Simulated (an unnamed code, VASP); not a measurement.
# SnO2 in VASP and in the unnamed code

```
CELL_PARAMETERS angstrom
3.00086 0.00000 0.00000
-1.50043 2.65186 0.00000
0.00000 0.00000 28.88642
ATOMIC_POSITIONS crystal
Sn 0.33454 0.66907 0.31157
O 0.66607 0.33213 0.35349
O 0.66607 0.33213 0.26964
```

Change from the starting cell: uniaxial_x strain -2.0%.

Alike in both runs: task single point; functional PBE; k mesh 12 × 12 × 1; occupations fermi-dirac, width 0.02 eV; no spin polarisation.

|  | VASP | unnamed code |
| --- | --- | --- |
| version | VASP 6.6.1 | unnamed code |
| potentials or method | VASP PAW PBE potentials, release 64 (Sn_d, O) | plane waves, PAW |
| plane-wave cutoff (eV) | 520 | 420 |
| valence electrons in the cell | 26 | 26 |

```csv
,VASP,unnamed code,unnamed code less VASP
gap on the k mesh at the Fermi level (eV),0.77,0.81,+0.037
rms of the force components (eV/Å),0.347,0.309,-0.0378
```

Atom by atom the forces differ by 0.038 eV/Å (rms over components). The functional is the same, so the differences come from potentials, cutoffs and numerics.

Cost of the runs:

- unnamed code: 5.3 s of wall time on 4 threads of an Arm Neoverse V2, started by `dft run input.yaml --threads 4 --pin off --max-ram 5529MiB --backend cpu --events-out ev --progress --plain --runs-dir out`.

Each time is that of a single run on a shared host, so it is rough. A time includes anything else that the run computed. The unnamed code was a development build.
